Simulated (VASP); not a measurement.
# SbPd in VASP: notebook

Runs on SbPd. Level: PBE. Tasks: single point.

All numbers are computed with VASP 6.6.1; they aren't measurements. Logs are shortened: lines on timing, memory, paths and dates and some standing lists are left out, and cuts for length are marked.

### 1 The cell of the first run

The cell holds a sheet with vacuum, 2 atoms: a = 4.419 Å, b = 4.419 Å, c = 14.000 Å, α = 90.00°, β = 90.00°, γ = 90.00°.

The cell was generated, and may not be a known phase.

### 2 Single point, PBE

Input file INCAR:

```
ALGO = Normal
DIPOL = 0.5 0.5 0.500
EDIFF = 1E-6
ENCUT = 400
GGA = PE
GGA_COMPAT = False
IDIPOL = 3
ISIF = 2
ISMEAR = 0
LASPH = True
LCHARG = True
LDIPOL = True
LELF = True
LREAL = False
LVACPOTAV = True
LVHAR = True
LWAVE = False
NBANDS = 14
NELM = 120
NELMDL = -8
PREC = Accurate
SIGMA = 0.1
```

Input file KPOINTS:

```
k-points
0
Gamma
  4 4 1
```

Input file POSCAR:

```
SbPd
1.0
    4.4189270000      0.0000000000      0.0000000000
    0.0000000000      4.4189270000      0.0000000000
    0.0000000000      0.0000000000     14.0000000000
Sb Pd
1 1
Direct
    0.0000000000      0.0000000000      0.5000000000
    0.5000000000      0.5000000000      0.5000000000
```

Potentials or basis: VASP PAW PBE potentials, release 64 (Sb, Pd).

On the command line:

```
$ cat potpaw_PBE.64/Sb/POTCAR potpaw_PBE.64/Pd/POTCAR > POTCAR
$ mpirun -np 1 vasp_std > vasp.out
```

OUTCAR:

```text
EDIFF = 1E-6
   ENCUT = 400
   GGA = PE
   ISIF = 2
   ISMEAR = 0
   LASPH = True
   LREAL = False
   NELM = 120
   NELMDL = -8
   PREC = Accurate

 ion  position               nearest neighbor table
   1  0.000  0.000  0.500-   2 3.12   2 3.12   2 3.12   2 3.12
   2  0.500  0.500  0.500-   1 3.12   1 3.12   1 3.12   1 3.12

  LATTYP: Found a simple tetragonal cell.
 ALAT       =     4.4189270000
 C/A-ratio  =     3.1681899248

  Lattice vectors:

 A1 = (   4.4189270000,   0.0000000000,   0.0000000000)
 A2 = (   0.0000000000,   4.4189270000,   0.0000000000)
 A3 = (   0.0000000000,   0.0000000000,  14.0000000000)

Analysis of symmetry for initial positions (statically):
=====================================================================
 Subroutine PRICEL returns:
 Original cell was already a primitive cell.

 Routine SETGRP: Setting up the symmetry group for a
 simple tetragonal supercell.

 Subroutine GETGRP returns: Found 16 space group operations
 (whereof 16 operations were pure point group operations)
 out of a pool of 16 trial point group operations.

The static configuration has the point symmetry D_4h.

Analysis of symmetry for dynamics (positions and initial velocities):
=====================================================================
 Subroutine PRICEL returns:
 Original cell was already a primitive cell.

 Routine SETGRP: Setting up the symmetry group for a
 simple tetragonal supercell.

 Subroutine GETGRP returns: Found 16 space group operations
 (whereof 16 operations were pure point group operations)
 out of a pool of 16 trial point group operations.

The dynamic configuration has the point symmetry D_4h.

 Subroutine INISYM returns: Found 16 space group operations
 (whereof 16 operations are pure point group operations),
 and found     1 'primitive' translations

----------------------------------------------------------------------------------------

                                     Primitive cell

  volume of cell :     273.3768

  direct lattice vectors                    reciprocal lattice vectors
     4.418927000  0.000000000  0.000000000     0.226299280  0.000000000  0.000000000
     0.000000000  4.418927000  0.000000000     0.000000000  0.226299280  0.000000000
     0.000000000  0.000000000 14.000000000     0.000000000  0.000000000  0.071428571

  length of vectors
     4.418927000  4.418927000 14.000000000     0.226299280  0.226299280  0.071428571

  position of ions in fractional coordinates (direct lattice)
     0.000000000  0.000000000  0.500000000
     0.500000000  0.500000000  0.500000000

  ion indices of the primitive-cell ions
   primitive index   ion index
                 1           1
                 2           2

----------------------------------------------------------------------------------------

 KPOINTS: k-points

Automatic generation of k-mesh.
 Grid dimensions read from file:
 generate k-points for:    4    4    1

 Generating k-lattice:

  Cartesian coordinates                     Fractional coordinates (reciprocal lattice)
     0.056574820  0.000000000  0.000000000     0.250000000  0.000000000  0.000000000
     0.000000000  0.056574820  0.000000000     0.000000000  0.250000000  0.000000000
     0.000000000  0.000000000  0.071428571     0.000000000  0.000000000  1.000000000

  Length of vectors
     0.056574820  0.056574820  0.071428571

  Shift w.r.t. Gamma in fractional coordinates (k-lattice)
     0.000000000  0.000000000  0.000000000

 Subroutine IBZKPT returns following result:
 ===========================================

 Found      6 irreducible k-points:

 Following reciprocal coordinates:
            Coordinates               Weight
  0.000000  0.000000  0.000000      1.000000
  0.250000  0.000000  0.000000      4.000000
  0.500000  0.000000  0.000000      2.000000
  0.250000  0.250000  0.000000      4.000000
  0.500000  0.250000  0.000000      4.000000
  0.500000  0.500000  0.000000      1.000000
   k-points           NKPTS =      6   k-points in BZ     NKDIM =      6   number of bands    NBANDS=     14
   number of dos      NEDOS =    301   number of ions     NIONS =      2
   total plane-waves  NPLWV =  86400
   dimension x,y,z NGX =    30 NGY =   30 NGZ =   96
   dimension x,y,z NGXF=    60 NGYF=   60 NGZF=  192
   ions per type =               1   1
   NGX,Y,Z   is equivalent  to a cutoff of  11.29, 11.29, 11.40 a.u.
   NGXF,Y,Z  is equivalent  to a cutoff of  22.57, 22.57, 22.80 a.u.
 SYSTEM =  unknown system
   PREC   = accura    normal or accurate (medium, high low for compatibility)
   ISTART =      0    job   : 0-new  1-cont  2-samecut
   ICHARG =      2    charge: 1-file 2-atom 10-const
   ISPIN  =      1    spin polarized calculation?
   LNONCOLLINEAR =      F non collinear calculations
   LSORBIT =      F    spin-orbit coupling
   LASPH  =      T    aspherical Exc in radial PAW
   ENCUT  =  400.0 eV  29.40 Ry    5.42 a.u.   7.21  7.21 22.83*2*pi/ulx,y,z
   NELM   =    120;   NELMIN=  2; NELMDL= -8     # of ELM steps
   EDIFF  = 0.1E-05   stopping-criterion for ELM
   LREAL  =      F    real-space projection
   EDIFFG = 0.1E-04   stopping-criterion for IOM
   NSW    =      0    number of steps for IOM
   IBRION =     -1    ionic relax: 0-MD 1-quasi-New 2-CG
   NFREE  =      0    steps in history (QN), initial steepest desc. (CG)
   ISIF   =      2    stress and relaxation
   ISYM   =      2    0-nonsym 1-usesym 2-fastsym
   POTIM  = 0.5000    time-step for ionic-motion
   TEBEG  =    0.0;   TEEND  =   0.0 temperature during run
   PSTRESS=    0.0 pullay stress
   NELECT =      15.0000    total number of electrons
   NUPDOWN=      -1.0000    fix difference up-down
   EMIN   =  10.00;   EMAX   =-10.00  energy-range for DOS
   EFERMI =   0.00;   METHOD = LEGACY
   ISMEAR =     0;   SIGMA  =   0.10  broadening in eV -4-tet -1-fermi 0-gaus
   EFERMI_NEDOS =   21; number of points for ismear=-14 and -15
   IALGO  =     38    algorithm
   IMIX   =      4    mixing-type and parameters
     AMIX     =   0.40;   BMIX     =  1.00
     AMIX_MAG =   1.60;   BMIX_MAG =  1.00
  volume/ion in A,a.u.               =     136.69       922.42
  Fermi-wavevector in a.u.,A,eV,Ry     =   0.622087  1.175575  5.265355  0.386993
  Thomas-Fermi vector in A             =   1.681820
   LORBIT       =      0    0 simple, 1 ext, 2 COOP (PROOUT), +10 PAW based schemes
   GGA     = PE    functional components
   LHFCALC =     F    Hartree Fock is set to
   AEXX    =    0.0000 exact exchange contribution
   IVDW    =     0    specifies the selected vdW correction
   LEPSILON=     F    determine dielectric tensor
   LRPA    =     F    only Hartree local field effects (RPA)
 non-spin polarized calculation
 Gauss-broadening in eV      SIGMA  =   0.10
  energy-cutoff  :      400.00
  volume of cell :      273.38
 maximum number of plane-waves:      4990
 NGX is ok and might be reduce to    30

 dipolmoment           0.000000      0.000000     -0.000000 electrons x Angstroem

 number of electron      15.0000014 magnetization

 dipolmoment           0.000000      0.000000      0.000000 electrons x Angstroem

 Free energy of the ion-electron system (eV)
  ---------------------------------------------------
  ext. energy  EPLUGINS =         0.00000000
  ---------------------------------------------------
  free energy    TOTEN  =        -7.01713597 eV

  energy without entropy =       -7.00236376  energy(sigma->0) =       -7.00974987

 E-fermi :  -3.0000     XC(G=0):  -2.9987

 val. band max:       -3.0564203530   @ k =   0.2500   0.0000   0.0000
 cond. band min:      -2.8279982185   @ k =   0.2500   0.2500   0.0000
 fundamental gap:      0.2284221345
 Fermi energy:        -2.9999686959

 k-point     1 :       0.0000    0.0000    0.0000
  band No.  band energies     occupation
      1     -11.7018      2.00000
      2      -4.5075      2.00000
      3      -4.3946      2.00000
      4      -3.9976      2.00000
      5      -3.9976      2.00000
      6      -3.8815      2.00000
      7      -3.7384      2.00000
      8      -2.5804      0.00000
      9      -2.5804      0.00000
     10      -0.9385      0.00000
     11       1.4991      0.00000
     12       1.9052      0.00000
     13       2.9643      0.00000
     14       3.7813      0.00000

 k-point     2 :       0.2500    0.0000    0.0000
  band No.  band energies     occupation
      1     -11.4873      2.00000
      2      -5.0376      2.00000
      3      -4.8759      2.00000
      4      -4.3768      2.00000
      5      -4.0797      2.00000
      6      -3.9892      2.00000
      7      -3.5127      2.00000
      8      -3.0564      1.57533
      9      -1.5754      0.00000
     10       0.8357      0.00000
     11       1.6890      0.00000
     12       2.0182      0.00000
     13       3.2520      0.00000
     14       3.4024      0.00000

 k-point     3 :       0.5000    0.0000    0.0000
  band No.  band energies     occupation
      1     -11.2333      2.00000
      2      -5.9477      2.00000
      3      -5.1813      2.00000
      4      -4.5375      2.00000
      5      -4.0165      2.00000
      6      -3.9808      2.00000
      7      -3.5648      2.00000
      8      -2.4665      0.00000
      9      -0.4863      0.00000
     10       0.8647      0.00000
     11       2.0381      0.00000
     12       2.9669      0.00000
     13       3.1017      0.00000
     14       3.4916      0.00000

 k-point     4 :       0.2500    0.2500    0.0000
  band No.  band energies     occupation
      1     -11.3336      2.00000
      2      -5.3877      2.00000
      3      -4.6251      2.00000
      4      -4.3401      2.00000
      5      -4.0624      2.00000
      6      -3.9368      2.00000
      7      -3.1510      1.96726
      8      -3.1341      1.94224
      9      -2.8280      0.01501
     10       1.5109      0.00000
     11       1.6908      0.00000
     12       2.3073      0.00000
     13       3.6380      0.00000
     14       3.6903      0.00000

 k-point     5 :       0.5000    0.2500    0.0000
  band No.  band energies     occupation
      1     -11.1627      2.00000
      2      -5.4370      2.00000
      3      -4.9797      2.00000
      4      -4.3555      2.00000
      5      -4.0570      2.00000
      6      -3.9908      2.00000
      7      -3.6018      2.00000
      8      -2.5884      0.00000
      9      -2.3600      0.00000
     10       0.0173      0.00000
     11       1.4503      0.00000
     12       3.3220      0.00000
     13       3.9070      0.00000
     14       3.9322      0.00000

 k-point     6 :       0.5000    0.5000    0.0000
  band No.  band energies     occupation
      1     -11.0886      2.00000
      2      -4.4291      2.00000
      3      -4.4291      2.00000
      4      -4.1279      2.00000
      5      -4.1279      2.00000
      6      -3.9904      2.00000
      7      -3.9223      2.00000
      8      -3.8216      2.00000
      9      -2.7574      0.00060
     10      -1.6416      0.00000
     11       2.7275      0.00000
     12       3.5350      0.00000
     13       3.5350      0.00000
     14       4.5152      0.00000

------------------------ aborting loop because EDIFF is reached ----------------------------------------

  FORCE on cell =-STRESS in cart. coord.  units (eV):
  Direction    XX          YY          ZZ          XY          YZ          ZX
  --------------------------------------------------------------------------------------
  -------------------------------------------------------------------------------------
  Total       -7.5819654     -7.5819654     -0.0550774      0.0000000     -0.0000000      0.0000000
  in kB      -44.4355631    -44.4355631     -0.3227914      0.0000000     -0.0000000      0.0000000
  external PRESSURE =     -29.7313059 kB  Pullay stress =       0.0000000 kB

 VOLUME and BASIS-vectors are now :
 -----------------------------------------------------------------------------
  energy-cutoff  :      400.00
  volume of cell :      273.38
      direct lattice vectors                 reciprocal lattice vectors
     4.418927000  0.000000000  0.000000000     0.226299280  0.000000000  0.000000000
     0.000000000  4.418927000  0.000000000     0.000000000  0.226299280  0.000000000
     0.000000000  0.000000000 14.000000000     0.000000000  0.000000000  0.071428571

 POSITION                                       TOTAL-FORCE (eV/Angst)
 -----------------------------------------------------------------------------------
      0.00000      0.00000      7.00000         0.000000      0.000000      0.000000
      2.20946      2.20946      7.00000         0.000000      0.000000      0.000000
 -----------------------------------------------------------------------------------
    total drift:                                0.000000      0.000000      0.000000

  FREE ENERGIE OF THE ION-ELECTRON SYSTEM (eV)
  ---------------------------------------------------
  free  energy   TOTEN  =        -7.0171359741 eV

  energy  without entropy=       -7.0023637573  energy(sigma->0) =       -7.00974987

 vacuum level on the upper side and lower side of the slab         2.091         2.091
```

Run time: 39 s. Hardware: 1 thread of Intel Xeon 8259CL, shared host; peak memory 0.28 GiB.

What came out:

| Item | Value |
| --- | --- |
| Free energy | -7.0171 eV |
| Band gap on the k mesh | zero (an odd number of electrons rules out a gap without spin polarisation) |

Caveat: spin-orbit coupling is left out, which moves the levels of the heavy elements; an odd number of electrons without spin polarisation forces a metal; a magnetic or distorted state may lie lower.

[end of part 1 of 2]

The gap in the log of VASP goes by the Fermi energy; the results here count the filled bands.